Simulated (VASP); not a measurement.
# HfS2 in VASP: relaxation of the atoms with PBE+D3(BJ)

Aim: the relaxation of the atoms of HfS2 with PBE+D3(BJ).

All numbers are computed with VASP 6.6.1; they aren't measurements. Logs are shortened: lines on timing, memory, paths and dates and some standing lists are left out, and cuts for length are marked.

**1. The cell of the first run**

The cell holds a slab with vacuum, 6 atoms: a = 3.618 Å, b = 3.618 Å, c = 23.322 Å, α = 90.00°, β = 90.00°, γ = 120.00°.

**2. Relaxation of the atoms, PBE+D3(BJ) (layers slid over each other)**

INCAR

```
  ALGO = Normal
  DIPOL = 0.5 0.5 0.385
  EDIFF = 1E-7
  EDIFFG = -0.003
  ENCUT = 450
  GGA = PE
  GGA_COMPAT = F
  IBRION = 2
  IDIPOL = 3
  ISIF = 2
  ISMEAR = 0
  IVDW = 12
  LASPH = T
  LCHARG = F
  LDIPOL = T
  LREAL = F
  LWAVE = F
  NELM = 120
  NELMDL = -8
  NELMIN = 4
  NSW = 40
  PREC = Accurate
  SIGMA = 0.05
```

KPOINTS

```
k-points
0
Gamma
  9 9 1
```

POSCAR

```
HfS2
1.0
    3.6183568461      0.0000000000      0.0000000000
   -1.8091784231      3.1335889487      0.0000000000
    0.0000000000      0.0000000000     23.3218295060
Hf S
2 4
Selective dynamics
Direct
    0.0000000000      0.0000000000      0.2553496827  F F T
    0.0000000000      1.0000000000      0.5156479067  F F T
    0.3333333333      0.6666666667      0.3175706637  F F T
    0.6666666667      0.3333333333      0.1929522724  F F F
    0.3333333333      1.6666666667      0.5780427943  F F T
    0.6666666667      1.3333333333      0.4534275532  F F T
```

Potentials or basis: VASP PAW PBE potentials, release 64 (Hf_pv, S).

Run with:

```sh
$ cat potpaw_PBE.64/Hf_pv/POTCAR potpaw_PBE.64/S/POTCAR > POTCAR
$ mpirun -np 1 vasp_std > vasp.out
```

OUTCAR:

```text
EDIFF = 1E-7
   EDIFFG = -0.003
   ENCUT = 450
   GGA = PE
   IBRION = 2
   ISIF = 2
   ISMEAR = 0
   IVDW = 12
   LASPH = T
   LREAL = F
   NELM = 120
   NELMDL = -8
   NELMIN = 4
   NSW = 40
   PREC = Accurate
 IVDW          = 12

 ion  position               nearest neighbor table
   1  0.000  0.000  0.255-   3 2.54   3 2.54   3 2.54   4 2.55   4 2.55   4 2.55
   2  0.000  0.000  0.516-   6 2.54   6 2.54   6 2.54   5 2.55   5 2.55   5 2.55
   3  0.333  0.667  0.318-   1 2.54   1 2.54   1 2.54
   4  0.667  0.333  0.193-   1 2.55   1 2.55   1 2.55
   5  0.333  0.667  0.578-   2 2.55   2 2.55   2 2.55
   6  0.667  0.333  0.453-   2 2.54   2 2.54   2 2.54

  LATTYP: Found a hexagonal cell.
 ALAT       =     3.6183568461
 C/A-ratio  =     6.4454199787

  Lattice vectors:

 A1 = (   3.6183568461,   0.0000000000,   0.0000000000)
 A2 = (  -1.8091784231,   3.1335889487,   0.0000000000)
 A3 = (   0.0000000000,   0.0000000000,  23.3218295060)

Analysis of symmetry for initial positions (statically):
=====================================================================
 Subroutine PRICEL returns:
 Original cell was already a primitive cell.

 Routine SETGRP: Setting up the symmetry group for a
 hexagonal supercell.

 Subroutine GETGRP returns: Found 12 space group operations
 (whereof  6 operations were pure point group operations)
 out of a pool of 24 trial point group operations.

The static configuration has the point symmetry C_3v.
 The point group associated with its full space group is D_3d.

Analysis of symmetry for dynamics (positions and initial velocities):
=====================================================================
 Subroutine PRICEL returns:
 Original cell was already a primitive cell.

 Routine SETGRP: Setting up the symmetry group for a
 hexagonal supercell.

 Subroutine GETGRP returns: Found 12 space group operations
 (whereof  6 operations were pure point group operations)
 out of a pool of 24 trial point group operations.

The dynamic configuration has the point symmetry C_3v.
 The point group associated with its full space group is D_3d.

Analysis of constrained symmetry for selective dynamics:
=====================================================================
 Subroutine PRICEL returns:
 Original cell was already a primitive cell.

 Routine SETGRP: Setting up the symmetry group for a
 hexagonal supercell.

 Subroutine GETGRP returns: Found  6 space group operations
[... 128 lines left out ...]
   LRPA    =     F    only Hartree local field effects (RPA)
 conjugate gradient relaxation of ions
 non-spin polarized calculation
 Gauss-broadening in eV      SIGMA  =   0.05
  energy-cutoff  :      450.00
  volume of cell :      264.43
 maximum number of plane-waves:      5769
 NGX is ok and might be reduce to    28
   NGX = 13   NGY = 13   NGZ = 81

--------------------------------------- Ionic step        1  -------------------------------------------

 number of electron      44.0000002 magnetization

 Free energy of the ion-electron system (eV)
  ---------------------------------------------------
  ext. energy  EPLUGINS =         0.00000000
  ---------------------------------------------------
  free energy    TOTEN  =       -45.82719405 eV

  energy without entropy =      -45.82719405  energy(sigma->0) =      -45.82719405

------------------------ aborting loop because EDIFF is reached ----------------------------------------

 Edisp (eV)   -1.63361

 E8    (eV) :    -0.7253
[... 117 lines left out ...]
  FREE ENERGIE OF THE ION-ELECTRON SYSTEM (eV)
  ---------------------------------------------------
  free  energy   TOTEN  =       -47.4611794155 eV

  energy  without entropy=      -47.4611794155  energy(sigma->0) =      -47.46117942

 vacuum level on the upper side and lower side of the slab       (xc-potential included)         0.003        -0.018

[... ionic steps 4 to 25 ...]

--------------------------------------- Ionic step       26  -------------------------------------------

 number of electron      44.0000001 magnetization

------------------------ aborting loop because EDIFF is reached ----------------------------------------
[... 33 lines left out ...]
  FREE ENERGIE OF THE ION-ELECTRON SYSTEM (eV)
  ---------------------------------------------------
  free  energy   TOTEN  =       -47.4772741614 eV

  energy  without entropy=      -47.4772741614  energy(sigma->0) =      -47.47727416

 dipolmoment           0.000000      0.000000     -0.000090 electrons x Angstroem

--------------------------------------- Ionic step       27  -------------------------------------------

 number of electron      44.0000001 magnetization

------------------------ aborting loop because EDIFF is reached ----------------------------------------
[... 39 lines left out ...]
--------------------------------------- Ionic step       28  -------------------------------------------

 number of electron      44.0000001 magnetization

 dipolmoment           0.000000      0.000000      0.000024 electrons x Angstroem

 Free energy of the ion-electron system (eV)
  ---------------------------------------------------
  ext. energy  EPLUGINS =         0.00000000
  ---------------------------------------------------
  free energy    TOTEN  =       -45.78857940 eV

  energy without entropy =      -45.78857940  energy(sigma->0) =      -45.78857940

 E-fermi :  -1.2596     XC(G=0):  -5.2618

 val. band max:       -1.5091060722   @ k =   0.0000   0.0000   0.0000
 cond. band min:      -0.3033319304   @ k =   0.4444  -0.0000   0.0000
 fundamental gap:      1.2057741418
 Fermi energy:        -1.2596183118

 k-point     1 :       0.0000    0.0000    0.0000
  band No.  band energies     occupation
      1     -32.1629      2.00000
      2     -32.1627      2.00000
      3     -32.0480      2.00000
      4     -32.0480      2.00000
      5     -32.0479      2.00000
      6     -32.0479      2.00000
[... 337 lines left out ...]
     25       2.0018      0.00000
     26       2.0019      0.00000

------------------------ aborting loop because EDIFF is reached ----------------------------------------

 vacuum level on the upper side and lower side of the slab       (xc-potential included)        -0.053        -0.077

 Edisp (eV)   -1.68870

 E8    (eV) :    -0.7511

  FORCE on cell =-STRESS in cart. coord.  units (eV):
  Direction    XX          YY          ZZ          XY          YZ          ZX
  --------------------------------------------------------------------------------------
  -------------------------------------------------------------------------------------
  Total      -0.53919    -0.53919    -0.04770     0.00000     0.00000    -0.00000
  in kB      -3.26691    -3.26691    -0.28902     0.00000     0.00000    -0.00000
  external pressure =       -2.27 kB  Pullay stress =        0.00 kB
[... 21 lines left out ...]
  FREE ENERGIE OF THE ION-ELECTRON SYSTEM (eV)
  ---------------------------------------------------
  free  energy   TOTEN  =       -47.4772747310 eV

  energy  without entropy=      -47.4772747310  energy(sigma->0) =      -47.47727473

 reached required accuracy - stopping structural energy minimisation

 vacuum level on the upper side and lower side of the slab         4.791         4.765
```

CONTCAR:

```text
HfS2
   1.00000000000000
     3.6183568461000002    0.0000000000000000    0.0000000000000000
    -1.8091784231000001    3.1335889486999999    0.0000000000000000
     0.0000000000000000    0.0000000000000000   23.3218295060000003
  Hf              S
     2     4
Selective dynamics
Direct
     0.0000000000000000    0.0000000000000000    0.2550925112239006   F   F   T
     0.0000000000000000    0.0000000000000000    0.5025254580528546   F   F   T
     0.3333333332999970    0.6666666667000030    0.3171033791505564   F   F   T
     0.6666666667000030    0.3333333332999970    0.1929522723999995   F   F   F
     0.3333333332999970    0.6666666667000030    0.5646748313096319   F   F   T
     0.6666666667000030    0.3333333332999970    0.4405137012679447   F   F   T

  0.00000000E+00  0.00000000E+00  0.00000000E+00
  0.00000000E+00  0.00000000E+00  0.00000000E+00
  0.00000000E+00  0.00000000E+00  0.00000000E+00
  0.00000000E+00  0.00000000E+00  0.00000000E+00
  0.00000000E+00  0.00000000E+00  0.00000000E+00
  0.00000000E+00  0.00000000E+00  0.00000000E+00
```

Run time: 50 min. Hardware: 1 thread of Intel Xeon 8259CL, shared host; peak memory 0.4 GiB.

Results:

```yaml
Free_energy: -47.4773 eV
Energy_gained_by_relaxing: 2.7 meV/atom
Ionic_steps: 28
Band_gap_on_the_k_mesh: 1.21 eV (least direct gap 2.03 eV)
Dispersion_energy_per_atom: -0.281 eV
```

The path:
| step | energy change (eV) | largest force on free atoms (eV/Å) | pressure (GPa) |
| --- | --- | --- | --- |
| 1 | 0.0000 | 0.0646 | -0.44 |
| 2 | -0.0002 | 0.0377 | -0.43 |
| 3 | -0.0004 | 0.0738 | -0.42 |
| 4 | -0.0003 | 0.1460 | -0.39 |
| 5 | -0.0004 | 0.0992 | -0.41 |
| 6 | -0.0005 | 0.0921 | -0.41 |
| 7 | -0.0008 | 0.0708 | -0.41 |
| 8 | -0.0013 | 0.0861 | -0.40 |
| 9 | -0.0014 | 0.1692 | -0.39 |
| 10 | -0.0015 | 0.1414 | -0.39 |
| 11 | -0.0017 | 0.1372 | -0.40 |
| 12 | -0.0022 | 0.1258 | -0.42 |
| 13 | -0.0033 | 0.1025 | -0.46 |
| 14 | -0.0048 | 0.0887 | -0.53 |
| 15 | -0.0059 | 0.1506 | -0.68 |
| 16 | -0.0068 | 0.1509 | -0.67 |
| 17 | -0.0093 | 0.1520 | -0.63 |
| 18 | -0.0128 | 0.1569 | -0.55 |
| 19 | -0.0132 | 0.1795 | -0.38 |
| 20 | -0.0143 | 0.1660 | -0.47 |
| 21 | -0.0156 | 0.1426 | -0.27 |
| 22 | -0.0157 | 0.1245 | -0.30 |
| 23 | -0.0164 | 0.0310 | -0.21 |
| 24 | -0.0164 | 0.0298 | -0.21 |
| 25 | -0.0165 | 0.0037 | -0.23 |
| 26 | -0.0165 | 0.0031 | -0.23 |
| 27 | -0.0165 | 0.0053 | -0.23 |
| 28 | -0.0165 | 0.0022 | -0.23 |

Final structure:
```
Hf S
1.0
     3.61836    0.00000    0.00000
    -1.80918    3.13359    0.00000
     0.00000    0.00000   23.32183
Hf S
2 4
Direct
  0.00000 0.00000 0.25509
  0.00000 0.00000 0.50253
  0.33333 0.66667 0.31710
  0.66667 0.33333 0.19295
  0.33333 0.66667 0.56467
  0.66667 0.33333 0.44051
```

Caveat: the cell differs from its parent crystal (layers slid over each other); spin-orbit coupling is left out, which moves the levels of the heavy elements.
